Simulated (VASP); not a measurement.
YF, 2 atoms in the cell. Symmetry: R-3m, No. 166, trigonal system. Conventional cell: a = 2.972 Å, b = 2.972 Å, c = 14.199 Å, α = 90.00°, β = 90.00°, γ = 120.00°. Y (site symmetry -3m) has 6 F at 2.92 Å and 6 Y at 2.97 Å within 3.9 Å. F (site symmetry -3m) has 6 Y at 2.92 Å and 6 F at 2.97 Å within 3.9 Å. 

* Program: VASP 6.6.1
* Task: single point
* Functional: PBE
* Potentials or basis: VASP PAW PBE potentials, release 64 (Y_sv, F)
* Cutoff: 600 eV
* k mesh: 6 × 6 × 6
* Occupations: gaussian, width 0.1 eV
* Spin: no spin polarisation
* Dipole correction: no
* Further INCAR settings: ALGO = Normal; EDIFF = 1e-06; NBANDS = 16

Potentials or basis: VASP PAW PBE potentials, release 64 (Y_sv, F).

Command:

```console
$ cat potpaw_PBE.64/Y_sv/POTCAR potpaw_PBE.64/F/POTCAR > POTCAR
$ mpirun -np 1 vasp_std > vasp.out
```

Hardware: 1 thread of Intel Xeon 8481C (shared host).

**Question.** How long does it take, and how much memory?

**Answer.** It took 48 s on 1 thread of Intel Xeon 8481C, on a shared host, peak memory 0.28 GiB. Counts: scf iterations 13, k points 32.
